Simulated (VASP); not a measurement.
Runs of VASP 6.6.1 on InSe. The structure is that of space group R3m (No. 160), or close to it. The cells are those of the table. 

```csv
cell,gap on the mesh (eV),pressure (GPa),largest force (eV/Å)
"a = 9.087 Å, angles 26.4°, 4 atoms",0.09,-4.2,0.65
"a = 8.385 Å, angles 26.4°, 4 atoms",0.71,9.1,1.27
"a = 8.978 Å, angles 26.4°, 4 atoms",0.16,(a),0.44
"a = 8.865 Å, angles 26.4°, 4 atoms",0.24,-1.6,0.20
"a = 8.632 Å, angles 26.4°, 4 atoms",0.44,(b),0.49
```

Alike in all rows: task single point; level PBEsol; potentials or basis VASP PAW PBE potentials, release 64 (In_d, Se); no spin polarisation; k mesh 6 × 6 × 6; cutoff (eV) 520; smearing gaussian 0.01 eV.

Problem. Estimate the missing entries.

Solution. (a) -3.1; (b) 2.6.

Caveats: the PAW data sets were made with another functional, which shifts forces and pressure a little; spin-orbit coupling is left out, which moves the levels of the heavy elements; the cell stands under tension (at least some runs); the cell stands under pressure (at least some runs).

A k mesh can miss the band edges, and the runs leave out spin-orbit coupling on In, Se.

Cost: 5 timed runs behind this (PBEsol single point; inputs of 4 atoms) needed 8.3 to 19 min of wall time each (median 11 min), on one MPI rank of Intel Xeon Platinum 8259CL (Skylake/Cascade Lake). Launch command: `mpirun -np 1 vasp_std > vasp.out`. The hosts were shared, so the times are rough.
